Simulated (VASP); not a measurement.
Crystal: MoS2.

```xyz
3
Lattice="1.5876 0.9166 6.1939 -1.5876 0.9166 6.1939 0.0000 -1.8332 6.1939" Properties=species:S:1:pos:R:3 pbc="T T T"
Mo    0.0000    0.0000    0.0018
S     0.0000    0.0000    4.6416
S     0.0000    0.0000    7.7507
```

Base run:

| Item | Value |
| --- | --- |
| Program | VASP 6.6.1 |
| Functional | PBE |
| Potentials or basis | VASP PAW PBE potentials, release 64 (Mo_sv, S) |
| Cutoff | 500 eV |
| k mesh | 8 × 8 × 8 |
| Occupations | gaussian, width 0.01 eV |
| Spin | no spin polarisation |

Its results: band gap on the k mesh 1.06 eV (least direct gap 1.99 eV); pressure 2.3 GPa; largest force 0.098 eV/Å.

Task: The run is repeated on the same cell with these changes: k mesh from 8 × 8 × 8 to 6 × 6 × 6. What comes out?

Result: Band gap on the k mesh 0.97 eV (least direct gap 1.69 eV); pressure 2.3 GPa; largest force 0.103 eV/Å.

A k mesh can miss the band edges.

Run times: of two timed runs behind this (PBE single point; inputs of 3 atoms), the shorter took 79 s of wall time and the longer 2.8 min, on one MPI rank of Intel Xeon (Emerald Rapids) or Intel Xeon 8481C. The hosts were shared, so the times are rough.
